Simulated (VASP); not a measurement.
Input of a VASP 6.6.1 run:

INCAR

```
SYSTEM = Be3SbP
ALGO = Normal
EDIFF = 1E-6
ENCUT = 600
GGA = PS
GGA_COMPAT = .False.
ISIF = 2
ISMEAR = 0
LASPH = .True.
LCHARG = .False.
LREAL = .False.
LWAVE = .False.
NBANDS = 16
NELM = 120
PREC = Accurate
SIGMA = 0.1
```

File KPOINTS:

```
k-points
0
Gamma
  6 6 6
  0 0 0
```

File POSCAR:

```
Be3SbP
1.0
    4.2018056554      0.0000000000      0.0000000000
    0.0000000000      4.2018056554      0.0000000000
    0.0000000000      0.0000000000      4.2018056554
Be Sb P
3 1 1
Direct
    0.0000000000      0.5000000000      0.5000000000
    0.5000000000      0.0000000000      0.5000000000
    0.5000000000      0.5000000000      0.0000000000
    0.0000000000      0.0000000000      0.0000000000
    0.5000000000      0.5000000000      0.5000000000
```

Potentials or basis: VASP PAW PBE potentials, release 64 (Be, Sb, P).

Launch:

```bash
$ cat potpaw_PBE.64/Be/POTCAR potpaw_PBE.64/Sb/POTCAR potpaw_PBE.64/P/POTCAR > POTCAR
$ mpirun -np 1 vasp_std > vasp.out
```

Q: Predict the band gap on the k mesh.

A: Zero (bands 8 and 9 overlap by 0.42 eV).

Q: What does it give for the pressure?

A: 0.6 GPa.

Caveat: semilocal functionals underestimate gaps, and a narrow one can read as zero; the PAW data sets were made with another functional, which shifts forces and pressure a little; spin-orbit coupling is left out, which moves the levels of the heavy elements.

Cost: the PBEsol single point behind this (5 atoms in its input) took 25 s on one MPI rank of Intel Xeon 8481C. The host was shared, so the time is rough.
